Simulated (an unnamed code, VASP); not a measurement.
**C: VASP beside the unnamed code**

```xyz
2
Lattice="0.0000 1.7657 1.7657 1.7657 0.0000 1.7657 1.7657 1.7657 0.0000" Properties=species:S:1:pos:R:3 pbc="T T T"
C     1.7657    1.7657    1.7657
C     2.6486    2.6486    2.6486
```

Alike in both runs: functional LDA; k mesh 10 × 10 × 10; occupations gaussian, width 0.1 eV; no spin polarisation.

The unnamed code relaxed the structure, and its values are those at the end. VASP's run is a single point on that final structure, the one shown.

```csv
,VASP,unnamed code
version,VASP 6.6.1,unnamed code
potentials or method,"VASP PAW LDA potentials, release 64 (C_h), cutoff 910 eV","scalar-relativistic, plane waves, PAW"
valence electrons in the cell,8,8
```

The unnamed code gave:

```
gap on the k mesh at the Fermi level (eV) : 4.21
least direct gap on the mesh (eV)         : 5.62
```

What did VASP give for the same quantities?

gap on the k mesh at the Fermi level (eV): 4.21; least direct gap on the mesh (eV): 5.63.

LDA's correlation is that of Perdew and Zunger in VASP and of Perdew and Wang (1992) in the unnamed code.

Noted on VASP's run: the cutoff is short for stress, so the pressure is rough.

Cost of the runs:

|  | VASP | unnamed code |
| --- | --- | --- |
| wall time | not given | 2.2 s |
| run on | 1 core | 2 threads |
| processor | AMD EPYC 7R13 (Zen 3) | AMD EPYC 7R43 (Zen 3) |
| launch command | `mpirun -np 1 vasp_std > vasp.out` | `dft run input.yaml --threads 2 --pin off --max-ram 6144MiB --backend cpu --events-out ev --progress --plain --runs-dir out` |

Each run was timed once on a shared host, so it is rough. The unnamed code's time covers its whole relaxation, of 4 steps. The unnamed code was a development build. These times show the scale of the cost.
